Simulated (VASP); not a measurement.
# Bi2Se3 (R-3m) in VASP: a series of runs

The runs below take Bi2Se3 through single point, with PBE.

Program: VASP 6.6.1. These are calculated values, not measurements. Logs are shortened: lines on timing, memory, paths and dates and some standing lists are left out, and cuts for length are marked.

## 1. The cell of the first run

The structure is trigonal, space group R-3m (No. 166). The conventional cell has a = 4.126 Å, b = 4.126 Å, c = 28.369 Å, α = 90.00°, β = 90.00°, γ = 120.00°. Bi (site symmetry 3m) has 6 Se at 2.86 to 3.06 Å within 3.8 Å. Se (site symmetry -3m) has 6 Bi at 3.06 Å and 12 Se at 4.13 to 4.24 Å within 4.3 Å. Se (site symmetry 3m) has 3 Bi at 2.86 Å and 3 Se at 3.42 Å within 3.8 Å.

## 2. Single point, PBE (27.88 Å³/atom)

INCAR reads:

```
  PREC = Accurate
  ENCUT = 520
  EDIFF = 1E-7
  ISMEAR = 0
  SIGMA = 0.02
  LREAL = F
  LASPH = T
  NELM = 80
  ALGO = Normal
  ISIF = 2
  LWAVE = F
  LCHARG = T
  GGA = PE
  LELF = T
  LVHAR = T
  NBANDS = 32
```

KPOINTS reads:

```
Automatic mesh
0
Gamma
  6 6 6
```

POSCAR reads:

```
Bi2Se3
1.0
    2.0630753056      1.1911170828      9.4561734732
   -2.0630753056      1.1911170828      9.4561734732
    0.0000000000     -2.3822341664      9.4561734731
Bi Se
2 3
Direct
    0.4010558043      0.4010558043      0.4010558043
    0.5989441957      0.5989441957      0.5989441957
    0.0000000000      0.0000000000      0.0000000000
    0.2098744924      0.2098744924      0.2098744924
    0.7901255076      0.7901255076      0.7901255076
```

Potentials or basis: VASP PAW PBE potentials, release 64 (Bi_d, Se).

On the command line:

```bash
$ cat potpaw_PBE.64/Bi_d/POTCAR potpaw_PBE.64/Se/POTCAR > POTCAR
$ mpirun -np 1 vasp_std > vasp.out
```

OUTCAR:

```text
PREC = Accurate
   ENCUT = 520
   EDIFF = 1E-7
   ISMEAR = 0
   LREAL = F
   LASPH = T
   NELM = 80
   ISIF = 2
   GGA = PE

 ion  position               nearest neighbor table
   1  0.401  0.401  0.401-   5 2.86   5 2.86   5 2.86   3 3.06   3 3.06   3 3.06
   2  0.599  0.599  0.599-   4 2.86   4 2.86   4 2.86   3 3.06   3 3.06   3 3.06
   3  0.000  0.000  0.000-   2 3.06   2 3.06   1 3.06   1 3.06   2 3.06   1 3.06
   4  0.210  0.210  0.210-   2 2.86   2 2.86   2 2.86
   5  0.790  0.790  0.790-   1 2.86   1 2.86   1 2.86

  LATTYP: Found a trigonal (rhomboedric) cell.
 ALAT       =     9.7516283962
 COS(alpha) =     0.9104829276

  Lattice vectors:

 A1 = (   2.0630753056,   1.1911170828,   9.4561734732)
 A2 = (  -2.0630753056,   1.1911170828,   9.4561734732)
 A3 = (   0.0000000000,  -2.3822341664,   9.4561734731)

Analysis of symmetry for initial positions (statically):
=====================================================================
 Subroutine PRICEL returns:
 Original cell was already a primitive cell.

 Routine SETGRP: Setting up the symmetry group for a
 trigonal (rhombohedral) supercell.

 Subroutine GETGRP returns: Found 12 space group operations
 (whereof 12 operations were pure point group operations)
 out of a pool of 12 trial point group operations.

The static configuration has the point symmetry D_3d.

Analysis of symmetry for dynamics (positions and initial velocities):
=====================================================================
 Subroutine PRICEL returns:
 Original cell was already a primitive cell.

 Routine SETGRP: Setting up the symmetry group for a
 trigonal (rhombohedral) supercell.

 Subroutine GETGRP returns: Found 12 space group operations
 (whereof 12 operations were pure point group operations)
 out of a pool of 12 trial point group operations.

The dynamic configuration has the point symmetry D_3d.

 Subroutine INISYM returns: Found 12 space group operations
 (whereof 12 operations are pure point group operations),
 and found     1 'primitive' translations

----------------------------------------------------------------------------------------

                                     Primitive cell

  volume of cell :     139.4236

  direct lattice vectors                    reciprocal lattice vectors
     2.063075306  1.191117083  9.456173473     0.242356640  0.139924672  0.035250340
    -2.063075306  1.191117083  9.456173473    -0.242356640  0.139924672  0.035250340
     0.000000000 -2.382234166  9.456173473     0.000000000 -0.279849343  0.035250340

  length of vectors
     9.751628396  9.751628396  9.751628396     0.282060705  0.282060705  0.282060705

  position of ions in fractional coordinates (direct lattice)
     0.401055804  0.401055804  0.401055804
     0.598944196  0.598944196  0.598944196
     0.000000000  0.000000000  0.000000000
     0.209874492  0.209874492  0.209874492
     0.790125508  0.790125508  0.790125508

  ion indices of the primitive-cell ions
   primitive index   ion index
                 1           1
                 2           2
                 3           3
                 4           4
                 5           5

----------------------------------------------------------------------------------------

 KPOINTS: Automatic mesh

Automatic generation of k-mesh.
 Grid dimensions read from file:
 generate k-points for:    6    6    6

 Generating k-lattice:

  Cartesian coordinates                     Fractional coordinates (reciprocal lattice)
     0.040392773  0.023320779  0.005875057     0.166666667  0.000000000 -0.000000000
    -0.040392773  0.023320779  0.005875057     0.000000000  0.166666667 -0.000000000
     0.000000000 -0.046641557  0.005875057     0.000000000  0.000000000  0.166666667

  Length of vectors
     0.047010118  0.047010118  0.047010118

  Shift w.r.t. Gamma in fractional coordinates (k-lattice)
     0.000000000  0.000000000  0.000000000

 Subroutine IBZKPT returns following result:
 ===========================================

 Found     32 irreducible k-points:

 Following reciprocal coordinates:
            Coordinates               Weight
  0.000000  0.000000  0.000000      1.000000
  0.166667  0.000000  0.000000      6.000000
  0.333333  0.000000  0.000000      6.000000
  0.500000  0.000000 -0.000000      3.000000
  0.166667  0.166667  0.000000      6.000000
  0.333333  0.166667 -0.000000     12.000000
[... 16 lines left out ...]
  0.500000  0.500000  0.166667      6.000000
 -0.333333  0.500000  0.166667     12.000000
 [... further k-points ...]
   k-points           NKPTS =     32   k-points in BZ     NKDIM =     32   number of bands    NBANDS=     32
   number of dos      NEDOS =    301   number of ions     NIONS =      5
   total plane-waves  NPLWV = 512000
   dimension x,y,z NGX =    80 NGY =   80 NGZ =   80
   dimension x,y,z NGXF=   160 NGYF=  160 NGZF=  160
   ions per type =               2   3
   NGX,Y,Z   is equivalent  to a cutoff of  13.64, 13.64, 13.64 a.u.
   NGXF,Y,Z  is equivalent  to a cutoff of  27.28, 27.28, 27.28 a.u.
 SYSTEM =  unknown system
   PREC   = accura    normal or accurate (medium, high low for compatibility)
   ISTART =      0    job   : 0-new  1-cont  2-samecut
   ICHARG =      2    charge: 1-file 2-atom 10-const
   ISPIN  =      1    spin polarized calculation?
   LNONCOLLINEAR =      F non collinear calculations
   LSORBIT =      F    spin-orbit coupling
   LASPH  =      T    aspherical Exc in radial PAW
   ENCUT  =  520.0 eV  38.22 Ry    6.18 a.u.  18.13 18.13 18.13*2*pi/ulx,y,z
   NELM   =     80;   NELMIN=  2; NELMDL= -5     # of ELM steps
   EDIFF  = 0.1E-06   stopping-criterion for ELM
   LREAL  =      F    real-space projection
   EDIFFG = 0.1E-05   stopping-criterion for IOM
   NSW    =      0    number of steps for IOM
   IBRION =     -1    ionic relax: 0-MD 1-quasi-New 2-CG
   NFREE  =      0    steps in history (QN), initial steepest desc. (CG)
   ISIF   =      2    stress and relaxation
   ISYM   =      2    0-nonsym 1-usesym 2-fastsym
   POTIM  = 0.5000    time-step for ionic-motion
   TEBEG  =    0.0;   TEEND  =   0.0 temperature during run
   PSTRESS=    0.0 pullay stress
   NELECT =      48.0000    total number of electrons
   NUPDOWN=      -1.0000    fix difference up-down
   EMIN   =  10.00;   EMAX   =-10.00  energy-range for DOS
   EFERMI =   0.00;   METHOD = LEGACY
   ISMEAR =     0;   SIGMA  =   0.02  broadening in eV -4-tet -1-fermi 0-gaus
   EFERMI_NEDOS =   21; number of points for ismear=-14 and -15
   IALGO  =     38    algorithm
   IMIX   =      4    mixing-type and parameters
     AMIX     =   0.40;   BMIX     =  1.00
     AMIX_MAG =   1.60;   BMIX_MAG =  1.00
  volume/ion in A,a.u.               =      27.88       188.18
  Fermi-wavevector in a.u.,A,eV,Ry     =   1.147387  2.168247 17.912021  1.316496
  Thomas-Fermi vector in A             =   2.284067
   LORBIT       =      0    0 simple, 1 ext, 2 COOP (PROOUT), +10 PAW based schemes
   GGA     = PE    functional components
   LHFCALC =     F    Hartree Fock is set to
   AEXX    =    0.0000 exact exchange contribution
   IVDW    =     0    specifies the selected vdW correction
   LEPSILON=     F    determine dielectric tensor
   LRPA    =     F    only Hartree local field effects (RPA)
 non-spin polarized calculation
 Gauss-broadening in eV      SIGMA  =   0.02
  energy-cutoff  :      520.00
  volume of cell :      139.42
 maximum number of plane-waves:      3791
 NGX is ok and might be reduce to    80

 number of electron      47.9999997 magnetization

 Free energy of the ion-electron system (eV)
  ---------------------------------------------------
  ext. energy  EPLUGINS =         0.00000000
  ---------------------------------------------------
  free energy    TOTEN  =       -20.12290953 eV

  energy without entropy =      -20.12290953  energy(sigma->0) =      -20.12290953

 E-fermi :   5.3259     XC(G=0):  -9.5952

 val. band max:        5.2515567627   @ k =   0.0000   0.0000   0.0000
 cond. band min:       5.4006078060   @ k =   0.0000   0.0000   0.0000
 fundamental gap:      0.1490510433
 Fermi energy:         5.3259114098

 k-point     1 :       0.0000    0.0000    0.0000
  band No.  band energies     occupation
      1     -17.9665      2.00000
      2     -17.9665      2.00000
      3     -17.9647      2.00000
      4     -17.9647      2.00000
      5     -17.9560      2.00000
      6     -17.9533      2.00000
[... 24 lines left out ...]
     31      10.9513      0.00000
     32      12.0725      0.00000

 k-point     2 :       0.1667    0.0000    0.0000
  band No.  band energies     occupation
      1     -17.9702      2.00000
      2     -17.9677      2.00000
      3     -17.9599      2.00000
      4     -17.9581      2.00000
      5     -17.9524      2.00000
      6     -17.9498      2.00000
[... 24 lines left out ...]
     31      10.2035      0.00000
     32      11.1539      0.00000

 k-point     3 :       0.3333    0.0000    0.0000
  band No.  band energies     occupation
      1     -17.9802      2.00000
      2     -17.9758      2.00000
      3     -17.9571      2.00000
      4     -17.9521      2.00000
      5     -17.9518      2.00000
      6     -17.9486      2.00000
[... 24 lines left out ...]
     31       9.6475      0.00000
     32      11.5541      0.00000

 k-point     4 :       0.5000    0.0000   -0.0000
  band No.  band energies     occupation
      1     -17.9859      2.00000
      2     -17.9804      2.00000
      3     -17.9601      2.00000
      4     -17.9548      2.00000
      5     -17.9520      2.00000
      6     -17.9471      2.00000
[... 24 lines left out ...]
     31       9.3872      0.00000
     32      11.1601      0.00000

 k-point     5 :       0.1667    0.1667    0.0000
  band No.  band energies     occupation
      1     -17.9702      2.00000
      2     -17.9677      2.00000
      3     -17.9599      2.00000
      4     -17.9581      2.00000
      5     -17.9524      2.00000
      6     -17.9497      2.00000
[... 584 lines left out ...]
     31      10.0962      0.00000
     32      11.1198      0.00000

 k-point    22 :      -0.1667    0.3333    0.1667
  band No.  band energies     occupation
      1     -17.9785      2.00000
      2     -17.9742      2.00000
      3     -17.9568      2.00000
      4     -17.9552      2.00000
      5     -17.9520      2.00000
      6     -17.9505      2.00000
[... 24 lines left out ...]
     31       9.6948      0.00000
     32      12.0867      0.00000

 k-point    23 :       0.5000    0.5000    0.1667
  band No.  band energies     occupation
      1     -17.9801      2.00000
      2     -17.9759      2.00000
      3     -17.9570      2.00000
      4     -17.9522      2.00000
      5     -17.9519      2.00000
      6     -17.9485      2.00000
[... 24 lines left out ...]
     31       9.5659      0.00000
     32      11.3582      0.00000

 k-point    24 :      -0.3333    0.5000    0.1667
  band No.  band energies     occupation
      1     -17.9785      2.00000
      2     -17.9743      2.00000
      3     -17.9569      2.00000
      4     -17.9553      2.00000
      5     -17.9521      2.00000
      6     -17.9505      2.00000
[... 24 lines left out ...]
     31      10.1254      0.00000
     32      11.6623      0.00000

 [... further k-points ...]
[... 5 lines left out ...]
  --------------------------------------------------------------------------------------
  -------------------------------------------------------------------------------------
  Total        2.5670137      2.5670137      2.4463511      0.0000000      0.0000000      0.0000000
  in kB       29.4986775     29.4986775     28.1120913      0.0000000      0.0000000      0.0000000
  external PRESSURE =      29.0364821 kB  Pullay stress =       0.0000000 kB

 VOLUME and BASIS-vectors are now :
 -----------------------------------------------------------------------------
  energy-cutoff  :      520.00
  volume of cell :      139.42
      direct lattice vectors                 reciprocal lattice vectors
     2.063075306  1.191117083  9.456173473     0.242356640  0.139924672  0.035250340
    -2.063075306  1.191117083  9.456173473    -0.242356640  0.139924672  0.035250340
     0.000000000 -2.382234166  9.456173473     0.000000000 -0.279849343  0.035250340

 POSITION                                       TOTAL-FORCE (eV/Angst)
 -----------------------------------------------------------------------------------
      0.00000     -0.00000     11.37736         0.000000      0.000000     -0.005102
      0.00000     -0.00000     16.99116         0.000000     -0.000000      0.005102
      0.00000      0.00000      0.00000         0.000000      0.000000      0.000000
      0.00000     -0.00000      5.95383         0.000000      0.000000     -0.008712
      0.00000     -0.00000     22.41469         0.000000     -0.000000      0.008712
 -----------------------------------------------------------------------------------
    total drift:                                0.000000      0.000000      0.000000

  FREE ENERGIE OF THE ION-ELECTRON SYSTEM (eV)
  ---------------------------------------------------
  free  energy   TOTEN  =       -20.1229095271 eV

  energy  without entropy=      -20.1229095270  energy(sigma->0) =      -20.12290953
```

Wall time 8.2 min (1 thread of Intel Xeon 6975P-C (Granite Rapids), shared host); peak memory 0.94 GiB.

What came out:

- Free energy: -20.1229 eV
- Pressure: 2.9 GPa
- Largest force: 0.009 eV/Å
- Band gap on the k mesh: 0.15 eV

Forces on the atoms (eV/Å):
```
Bi   0.000  0.000 -0.005
Bi   0.000  0.000  0.005
Se   0.000  0.000  0.000
Se   0.000  0.000 -0.009
Se   0.000  0.000  0.009
```

Stress tensor (GPa, compression positive):
```
2.95 0.00 0.00
0.00 2.95 0.00
0.00 0.00 2.81
```

Caveat: spin-orbit coupling is left out, which moves the levels of the heavy elements.

## 3. Single point, PBE (28.84 Å³/atom)

This run uses another cell than the first one, of 28.84 Å³/atom.

Changes to INCAR since step 2:

```diff
@@ -2,3 +2,3 @@
   ENCUT = 520
-  EDIFF = 1E-7
+  EDIFF = 1E-6
   ISMEAR = 0
@@ -7,3 +7,3 @@
   LASPH = T
-  NELM = 80
+  NELM = 100
   ALGO = Normal
```

KPOINTS is that of step 2.

POSCAR reads:

```
Bi2Se3
1.0
    2.0783073133      1.1999112866      9.6357335148
   -2.0783073133      1.1999112866      9.6357335148
    0.0000000000     -2.3998225738      9.6357335147
Bi Se
2 3
Direct
    0.4001379826      0.4001379826      0.4001379826
    0.5998620174      0.5998620174      0.5998620174
    0.0000000000      0.0000000000      0.0000000000
    0.2120582117      0.2120582117      0.2120582117
    0.7879417883      0.7879417883      0.7879417883
```

Potentials or basis: VASP PAW PBE potentials, release 64 (Bi_d, Se).

On the command line:

```bash
$ cat potpaw_PBE.64/Bi_d/POTCAR potpaw_PBE.64/Se/POTCAR > POTCAR
$ mpirun -np 1 vasp_std > vasp.out
```

It took 7.6 min on 1 thread of Intel Xeon 6975P-C (Granite Rapids), shared host; peak memory 0.94 GiB.

The run converged. Its results:

* Free energy: -20.1877 eV
* Pressure: 1.6 GPa
* Largest force: 0.009 eV/Å
* Band gap on the k mesh: 0.25 eV

Forces in eV/Å, atoms in the order of the input:
```
Bi   0.000  0.000 -0.009
Bi   0.000  0.000  0.009
Se   0.000  0.000  0.000
Se   0.000  0.000 -0.008
Se   0.000  0.000  0.008
```

Levels at points of the mesh, in eV from the valence-band top:
```csv
k point,band 22,band 23,band 24,band 25,band 26,band 27
"(0.00, 0.00, 0.00)",-1.16,-1.16,0.00,0.25,1.42,1.42
"(0.50, 0.00, 0.00)",-2.09,-1.20,-0.56,0.87,1.93,3.01
"(0.50, 0.50, 0.00)",-1.81,-1.59,-1.00,1.35,1.96,2.54
"(0.50, 0.50, 0.50)",-1.34,-1.34,-0.46,0.67,1.70,1.70
```

Caveat: spin-orbit coupling is left out, which moves the levels of the heavy elements. A k mesh can miss the band edges.
